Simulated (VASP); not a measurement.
Runs of VASP 6.6.1 on YN. It takes space group F-43m (No. 216, cubic). Conventional cell: a = 5.267 Å, b = 5.267 Å, c = 5.267 Å, α = 90.00°, β = 90.00°, γ = 90.00°. Within 3.0 Å of Y (site symmetry -43m) lie 4 N at 2.28 Å. Within 3.0 Å of N (site symmetry -43m) lie 4 Y at 2.28 Å. 

```csv
level,potentials or basis,spin,k mesh,cutoff (eV),grid for exact exchange (PRECFOCK),share of exact exchange,screening parameter,gap on the mesh (eV),pressure (GPa)
HSE06,"VASP PAW PBE potentials, release 64 (Y_sv, N)",off,4 × 4 × 4,520,Normal,0.25,0.2079 1/Å,3.04,-1.3
r2SCAN,"VASP PAW PBE potentials, release 64 (Y_sv, N)",off,8 × 8 × 8,660,-,-,-,2.52,(c)
PBE,"VASP PAW PBE potentials, release 64 (Y_sv, N)",off,6 × 6 × 6,600,-,-,-,(b),0.5
PBE,"VASP PAW PBE potentials, release 64 (Y_sv, N)","non-collinear, zero start, SOC",6 × 6 × 6,600,-,-,-,-,0.5
LDA,"VASP PAW LDA potentials, release 64 (Y_sv, N)",off,8 × 8 × 8,600,-,-,-,1.98,-5.4
PBE,"VASP PAW PBE potentials, release 64 (Y_sv, N)",off,8 × 8 × 8,600,-,-,-,(a),0.5
```

Alike in all rows: task single point; cell as given; smearing gaussian 0.01 eV.

Task: Fill in the values left out.

Result: (a) 2.06; (b) 2.07; (c) 0.0.

Caveats: some runs use coarse meshes; the structure was generated, so it needn't be the stable form of YN; the PAW data sets were made with another functional, which shifts forces and pressure a little (at least some runs); the cell stands under tension (at least some runs).

A k mesh can miss the band edges, and rows without SOC leave out spin-orbit coupling on Y.

Wall-clock times with 2 atoms in the input: LDA single point, 36 s; PBE single point (2 runs), 33 to 49 s each; r2SCAN single point, 2.8 min; PBE single point with spin-orbit coupling, 2.8 min; HSE06 single point, 13 min. They ran on one MPI rank of AMD EPYC 7R13. Launch command of the longest: `mpirun -np 1 vasp_std > vasp.out`. This isn't a like-for-like benchmark. The hosts were shared with other jobs.
